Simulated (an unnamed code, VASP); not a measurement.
Te2Mo in VASP and in the unnamed code

The input INCAR:

```
SYSTEM = Te2Mo
  PREC = Accurate
  ENCUT = 520
  EDIFF = 1E-6
  ISMEAR = 0
  SIGMA = 0.05
  LREAL = .False.
  LASPH = .True.
  NELM = 60
  ALGO = Normal
  ISIF = 2
  LWAVE = .False.
  LCHARG = .False.
  GGA = PE
  NBANDS = 20
```

The input KPOINTS:

```
regular mesh
0
Gamma
  12 12 2
  0 0 0
```

Contents of POSCAR:

```
Te2Mo
1.0
    3.4223477266      0.0000000000      0.0000000000
   -1.7111738633      2.9638400718      0.0000000000
    0.0000000000      0.0000000000     15.8779822775
Te Mo
2 1
Direct
    0.3333333333      0.6666666667      0.8967969900
    0.3333333333      0.6666666667      0.1032030100
    0.0000000000      0.0000000000      0.0000000000
```

Input for the unnamed code:

```yaml
crystal:
  lattice:
    - [3.4223477266, 0.0, 0.0]
    - [-1.7111738633, 2.9638400718, 0.0]
    - [0.0, 0.0, 15.8779822775]
  atoms:
    - { symbol: Te, position: [0.3333333333, 0.6666666667, 0.89679699] }
    - { symbol: Te, position: [0.3333333333, 0.6666666667, 0.10320301] }
    - { symbol: Mo, position: [0.0, 0.0, 0.0] }
basis:
  ecutwfc: 420
kpoints:
  mp_grid: { grid: [12, 12, 2] }
hamiltonian:
  xc: pbe
  pseudopotentials: { kind: paw, paw: { folder: soft_1 } }
scf:
  occupations: { method: gaussian, width: 0.05 }
output:
  forces: true
  stress: true
  eigenvalues: true
```

Alike in both runs: task single point; functional PBE; k mesh 12 × 12 × 2; occupations gaussian, width 0.05 eV; no spin polarisation.

|  | VASP | unnamed code |
| --- | --- | --- |
| version | VASP 6.6.1 | unnamed code |
| potentials or method | VASP PAW PBE potentials, release 64 (Te, Mo_sv) | scalar-relativistic, plane waves, PAW |
| plane-wave cutoff (eV) | 520 | 420 |
| valence electrons in the cell | 26 | 46 |

The unnamed code gave:

- gap on the k mesh at the Fermi level (eV): 1.11
- least direct gap on the mesh (eV): 1.11
- rms of the force components (eV/Å): 1.888

Question: What did VASP give for the same quantities?

Answer: gap on the k mesh at the Fermi level (eV): 1.10; least direct gap on the mesh (eV): 1.10; rms of the force components (eV/Å): 1.904.

Atom by atom the forces differ by 0.015 eV/Å (rms over components). VASP's potentials hold 26 valence electrons a cell and the unnamed code's 46, so a difference there can come from the potentials and not from the codes.

Neither program's run includes spin-orbit coupling.

Cost of the runs:

- unnamed code: 25 s of wall time on 1 thread of an Arm Neoverse N1, started by `dft run input.yaml --threads 1 --pin off --max-ram 2048MiB --backend cpu --events-out ev --progress --plain --runs-dir out`.

Each time is that of a single run on a host shared with other jobs, which can slow it. A run may also have computed things that aren't shown. The unnamed code was a development build. These times show the scale of the cost.
